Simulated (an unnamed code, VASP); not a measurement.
# Two plane-wave programs on GaCuSe2

POSCAR

```
GaCuSe2
1.0
   -2.7848711828      2.7848711828      5.5371861983
    2.7848711828     -2.7848711828      5.5371861983
    2.7848711828      2.7848711828     -5.5371861983
Ga Cu Se
2 2 4
Direct
    0.5000000000      0.5000000000      0.0000000000
    0.2500000000      0.7500000000      0.5000000000
    0.0000000000      0.0000000000      0.0000000000
    0.7500000000      0.2500000000      0.5000000000
    0.3750000000      0.3667950911      0.4917950911
    0.6332049089      0.1250000000      1.0082049089
    0.8750000000      0.8832049089      0.5082049089
    0.1167950911      0.6250000000     -0.0082049089
```

Contents of INCAR.step1:

```
ALGO = Normal
EDIFF = 1E-5
ENCUT = 520
GGA = PE
ISIF = 2
ISMEAR = 0
KPAR = 8
LASPH = True
LREAL = False
LWAVE = True
NBANDS = 46
NELM = 100
PREC = Accurate
SIGMA = 0.01
```

The input INCAR.step2:

```
ALGO = Normal
EDIFF = 1E-6
ENCUT = 520
GGA = PE
HFSCREEN = 0.2079
ISIF = 2
ISMEAR = 0
ISTART = 1
KPAR = 8
LASPH = True
LCHARG = True
LHFCALC = True
LREAL = False
LVHAR = True
LWAVE = False
NBANDS = 46
NELM = 100
PREC = Accurate
PRECFOCK = Fast
SIGMA = 0.01
```

Contents of KPOINTS:

```
k-points
0
Gamma
  4 4 4
```

Input for the unnamed code:

```yaml
crystal:
  lattice:
    - [-2.7848711828, 2.7848711828, 5.5371861983]
    - [2.7848711828, -2.7848711828, 5.5371861983]
    - [2.7848711828, 2.7848711828, -5.5371861983]
  atoms:
    - { symbol: Ga, position: [0.5, 0.5, 0.0] }
    - { symbol: Ga, position: [0.25, 0.75, 0.5] }
    - { symbol: Cu, position: [0.0, 0.0, 0.0] }
    - { symbol: Cu, position: [0.75, 0.25, 0.5] }
    - { symbol: Se, position: [0.375, 0.3667950911, 0.4917950911] }
    - { symbol: Se, position: [0.6332049089, 0.125, 1.0082049089] }
    - { symbol: Se, position: [0.875, 0.8832049089, 0.5082049089] }
    - { symbol: Se, position: [0.1167950911, 0.625, -0.0082049089] }
basis:
  ecutwfc: 420
kpoints:
  mp_grid: { grid: [4, 4, 4] }
  band_path:
    path:
      - [0.0, 0.0, 0.0]
      - [0.0, 0.0, 0.5]
      - [0.25, 0.25, 0.25]
      - [0.0, 0.5, 0.0]
      - [0.5, 0.5, -0.5]
      - [0.3132371044, 0.6867628956, -0.3132371044]
      - [-0.3132371044, 0.3132371044, 0.3132371044]
      - [-0.1264742088, 0.1264742088, 0.5]
      - [0.5, 0.5, -0.1264742088]
    npoints: 1
hamiltonian:
  xc: hse06
scf:
  occupations: { method: gaussian, width: 0.01 }
  n_extra_bands: 7
output:
  eigenvalues: true
```

Alike in both runs: task single point; functional HSE06; k mesh 4 × 4 × 4; occupations gaussian, width 0.01 eV; no spin polarisation.

|  | VASP | unnamed code |
| --- | --- | --- |
| version | VASP 6.6.1 | unnamed code |
| potentials or method | VASP PAW PBE potentials, release 64 (Ga_d, Cu, Se) | scalar-relativistic, plane waves, PAW |
| plane-wave cutoff (eV) | 520 | 420 |
| valence electrons in the cell | 72 | 128 |

|  | VASP | unnamed code | unnamed code less VASP |
| --- | --- | --- | --- |
| gap on the k mesh at the Fermi level (eV) | 1.34 | 1.35 | +0.006 |
| least direct gap on the mesh (eV) | 1.34 | 1.35 | +0.006 |

VASP's potentials hold 72 valence electrons a cell and the unnamed code's 128, so a difference there can come from the potentials and not from the codes.

How long it took:

- unnamed code: 202 s of wall time on 4 threads of an Intel Xeon Platinum 8488C (Sapphire Rapids), started by `dft run input.yaml --threads 4 --pin off --max-ram 10240MiB --backend cpu --events-out ev --progress --plain --runs-dir out`.

Each run was timed once on a shared host, so it is rough. A run may also have computed things that aren't shown. The unnamed code was a development build.
